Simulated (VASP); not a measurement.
RbHfC4: single point with PBE

Crystal: RbHfC4.

```
Rb Hf C
1.0
     0.00000    3.34293    3.34293
     3.34293    0.00000    3.34293
     3.34293    3.34293    0.00000
Rb Hf C
1 1 4
Direct
  0.00000 0.00000 0.00000
  0.25000 0.25000 0.25000
  0.24571 0.58476 0.58476
  0.58476 0.58476 0.58476
  0.58476 0.24571 0.58476
  0.58476 0.58476 0.24571
```

```json
{
 "Program": "VASP 6.6.1",
 "Task": "single point",
 "Functional": "PBE",
 "Potentials or basis": "VASP PAW PBE potentials, release 64 (Rb_sv, Hf_pv, C)",
 "Cutoff": "600 eV",
 "k mesh": "10 × 10 × 10",
 "Occupations": "gaussian, width 0.1 eV",
 "Spin": "no spin polarisation"
}
```

- Pressure: -0.1 GPa
- Largest force: 0.074 eV/Å
- Band gap on the k mesh: zero (an odd number of electrons rules out a gap without spin polarisation)

Forces in eV/Å, atoms in the order of the input:
```
Rb   0.000  0.000  0.000
Hf   0.000  0.000  0.000
C    0.043 -0.043 -0.043
C    0.043  0.043  0.043
C   -0.043  0.043 -0.043
C   -0.043 -0.043  0.043
```

Levels at points of the mesh, in eV from the Fermi level:
```csv
k point,band 14,band 15,band 16,band 17,band 18,band 19,band 20,band 21
"(0.00, 0.00, 0.00)",-4.79,-3.73,-3.73,-3.73,1.59,1.59,1.59,2.43
"(0.50, 0.00, 0.00)",-3.82,-3.45,-2.50,-2.50,0.07,0.35,0.35,1.72
"(0.50, 0.50, 0.00)",-4.02,-3.14,-2.43,-2.43,-1.05,0.69,0.69,1.19
```

Wall time 2 min on 1 thread of Intel Xeon 8481C, on a shared host, peak memory 0.31 GiB.

Caveat: spin-orbit coupling is left out, which moves the levels of the heavy elements; an odd number of electrons without spin polarisation forces a metal; a magnetic or distorted state may lie lower.
